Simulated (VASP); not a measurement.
SrTe:

```xyz
2
Lattice="4.0790 0.0000 0.0000 0.0000 4.0790 0.0000 0.0000 0.0000 4.0790" Properties=species:S:1:pos:R:3 pbc="T T T"
Sr    0.0000    0.0000    0.0000
Te    2.0395    2.0395    2.0395
```

Base run:

```yaml
Program: VASP 6.6.1
Functional: r2SCAN
Potentials_or_basis: VASP PAW PBE potentials, release 64 (Sr_sv, Te)
Cutoff: 550 eV
k_mesh: 4 × 4 × 4
Occupations: gaussian, width 0.01 eV
Spin: no spin polarisation
```

Its results: band gap on the k mesh 0.87 eV; pressure 0.3 GPa.

Task: After a change of settings the same cell gave: band gap on the k mesh 1.77 eV; pressure -0.2 GPa. Which change was it?
A. functional from r2SCAN to PBE0; cutoff from 550 eV to 400 eV
B. functional from r2SCAN to PBE; cutoff from 550 eV to 500 eV
C. functional from r2SCAN to HSE06; cutoff from 550 eV to 400 eV
D. functional from r2SCAN to PBE; cutoff from 550 eV to 500 eV; k mesh from 4 × 4 × 4 to 6 × 6 × 6

Result: A.

Caveats: the structure was generated, so it needn't be the stable form of SrTe; the PAW data sets were made with another functional, which shifts forces and pressure a little; spin-orbit coupling is left out, which moves the levels of the heavy elements.

Wall times with 2 atoms in the input: PBE single point (2 runs), 19 to 32 s each; r2SCAN single point, 81 s; PBE0 single point, 8.6 min; HSE06 single point, 9.5 min. They ran on one MPI rank of Intel Xeon 8259CL. Launch command: `mpirun -np 1 vasp_std > vasp.out`. This isn't a like-for-like benchmark. The hosts were shared with other jobs, which can slow a run.
